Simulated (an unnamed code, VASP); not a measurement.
## PbS: VASP beside the unnamed code

File POSCAR:

```
PbS
1.0
    0.0000000000      2.9705683225      2.9705683225
    2.9705683225      0.0000000000      2.9705683225
    2.9705683225      2.9705683225      0.0000000000
Pb S
1 1
Direct
    0.0000000000      0.0000000000      0.0000000000
    0.5000000000      0.5000000000      0.5000000000
```

File INCAR.step1:

```
PREC     = Accurate       # precision mode
ENCUT    = 520            # plane-wave cutoff, eV
EDIFF    = 1E-5           # SCF threshold, eV
ISMEAR   = 1              # smearing method
SIGMA    = 0.05           # smearing width, eV
LREAL    = False          # projectors in reciprocal space
LASPH    = True           # aspherical terms in the spheres
NELM     = 100            # most SCF steps
ALGO     = Normal         # electronic algorithm
ISIF     = 2              # what is computed and relaxed
LWAVE    = True           # write WAVECAR
LCHARG   = False          # write CHGCAR
GGA      = PE             # functional
NBANDS   = 17             # bands
```

Contents of INCAR.step2:

```
PREC     = Accurate       # precision mode
ENCUT    = 520            # plane-wave cutoff, eV
EDIFF    = 1E-7           # SCF threshold, eV
ISMEAR   = 1              # smearing method
SIGMA    = 0.05           # smearing width, eV
LREAL    = False          # projectors in reciprocal space
LASPH    = True           # aspherical terms in the spheres
NELM     = 100            # most SCF steps
ALGO     = Normal         # electronic algorithm
ISIF     = 2              # what is computed and relaxed
LWAVE    = False          # write WAVECAR
LCHARG   = False          # write CHGCAR
GGA      = PE             # functional
LHFCALC  = True           # exact exchange
HFSCREEN = 0.2079         # screening, 1/A
PRECFOCK = Normal       
ISTART   = 1            
NBANDS   = 17             # bands
```

The input KPOINTS:

```
regular mesh
0
Gamma
  4 4 4
```

Input for the unnamed code:

```yaml
crystal:
  lattice:
    - [0.0, 2.9705683225, 2.9705683225]
    - [2.9705683225, 0.0, 2.9705683225]
    - [2.9705683225, 2.9705683225, 0.0]
  atoms:
    - { symbol: Pb, position: [0.0, 0.0, 0.0] }
    - { symbol: S, position: [0.5, 0.5, 0.5] }
kpoints:
  mp_grid: { grid: [4, 4, 4] }
hamiltonian:
  xc: hse06
scf:
  occupations: { method: methfessel_paxton, width: 0.05 }
  n_extra_bands: 4
output:
  forces: true
  stress: true
  eigenvalues: true
```

Alike in both runs: task single point; functional HSE06; k mesh 4 × 4 × 4; occupations methfessel-paxton of order 1, width 0.05 eV; no spin polarisation.

|  | VASP | unnamed code |
| --- | --- | --- |
| version | VASP 6.6.1 | unnamed code |
| potentials or method | VASP PAW PBE potentials, release 64 (Pb_d, S) | plane waves |
| plane-wave cutoff (eV) | 520 | 420 |
| valence electrons in the cell | 20 | 20 |

|  | VASP | unnamed code | unnamed code less VASP |
| --- | --- | --- | --- |
| gap on the k mesh at the Fermi level (eV) | 0.82 | 0.81 | -0.007 |
| pressure (GPa) | 0.8 | 0.9 | +0.10 |

The functional is the same, so the differences come from potentials, cutoffs and numerics. The unnamed code's warnings: stress exchange threshold loose, stress scf threshold loose.

The k mesh is coarse, so the values compare programs but aren't converged. Spin-orbit coupling is off throughout.

Run times:

|  | VASP | unnamed code |
| --- | --- | --- |
| wall time | not given | 5.5 s |
| run on | 1 core | 4 threads |
| processor | AMD EPYC 7R13 (Zen 3) | Arm Neoverse V2 |
| launch command | `mpirun -np 1 vasp_std > vasp.out` | `dft run input.yaml --threads 4 --pin off --max-ram 3686MiB --backend cpu --events-out ev --progress --plain --runs-dir out` |

Each time is that of a single run on a shared host, so it is rough. A time includes anything else that the run computed. The unnamed code was a development build. These times show the scale of the cost.
